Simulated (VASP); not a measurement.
Input of a VASP 6.6.1 run:

The input INCAR:

```
ALGO = Normal
DIPOL = 0.5 0.5 0.321
EDIFF = 1E-7
ENCUT = 520
IDIPOL = 3
ISIF = 2
ISMEAR = 0
LASPH = True
LCHARG = False
LDIPOL = True
LREAL = Auto
LWAVE = False
NBANDS = 46
NELM = 60
PREC = Accurate
SIGMA = 0.1
```

Contents of KPOINTS:

```
k-points
0
Gamma
  6 4 1
```

POSCAR

```
Be24Cl
1.0
    4.4524297778      0.0000000000      0.0000000000
    0.0000000000      7.0331519559      0.0000000000
    0.0000000000      0.0000000000     19.7998741415
Be Cl
24 1
Direct
    0.0000000000      0.3750000000      0.2020214862
    0.0000000000      0.8750000000      0.2020214862
    0.5000000000      0.3750000000      0.2020214862
    0.5000000000      0.8750000000      0.2020214862
    0.2500000000      0.1250000000      0.2344789088
    0.2500000000      0.6250000000      0.2344789088
    0.7500000000      0.1250000000      0.2344789088
    0.7500000000      0.6250000000      0.2344789088
    0.2500000000      0.3750000000      0.2993937541
    0.2500000000      0.8750000000      0.2993937541
    0.7500000000      0.3750000000      0.2993937541
    0.7500000000      0.8750000000      0.2993937541
    0.0000000000      0.1250000000      0.3261495625
    0.0000000000      0.6250000000      0.3261495625
    0.5000000000      0.1250000000      0.3261495625
    0.5000000000      0.6250000000      0.3261495625
    0.0000000000      0.3750000000      0.3969669015
    0.0000000000      0.8750000000      0.3969669015
    0.5000000000      0.3750000000      0.3969669015
    0.5000000000      0.8750000000      0.3969669015
    0.2500000000      0.1250000000      0.4191882273
    0.2500000000      0.6250000000      0.4191882273
    0.7500000000      0.1250000000      0.4191882273
    0.7500000000      0.6250000000      0.4191882273
    0.5000000000      0.3125000000      0.5033911403
```

Potentials or basis: VASP PAW LDA potentials, release 64 (Be, Cl).

Run with:

```console
$ cat potpaw_LDA.64/Be/POTCAR potpaw_LDA.64/Cl/POTCAR > POTCAR
$ mpirun -np 1 vasp_std > vasp.out
```

Task: Estimate the largest force.

Result: 1.136 eV/Å.

Task: Predict the band gap on the k mesh.

Result: Zero (an odd number of electrons rules out a gap without spin polarisation).

Forces in eV/Å, atoms in the order of the input:
```
Be   0.000 -0.027  0.502
Be   0.000 -0.001  0.586
Be   0.000  0.018  0.561
Be   0.000 -0.138  0.466
Be  -0.009  0.055 -0.667
Be  -0.007  0.036 -0.684
Be   0.009  0.055 -0.667
Be   0.007  0.036 -0.684
Be  -0.190  0.056  0.121
Be  -0.066 -0.040  0.115
Be   0.190  0.056  0.121
Be   0.066 -0.040  0.115
Be   0.000  0.058  0.010
Be   0.000  0.034 -0.144
Be   0.000  0.012  0.386
Be   0.000  0.075  0.177
Be   0.000  0.445 -0.938
Be   0.000 -0.080  0.011
Be   0.000  0.258  0.251
Be   0.000 -0.070 -0.162
Be   0.062 -0.028  0.406
Be  -0.332  0.197 -0.155
Be  -0.062 -0.028  0.406
Be   0.332  0.197 -0.155
Cl   0.000 -1.135  0.020
```

The LDA single point behind this (25 atoms in its input) took 23 min of wall time on one MPI rank of Intel Xeon 6975P-C (Granite Rapids). The host was shared with other jobs.
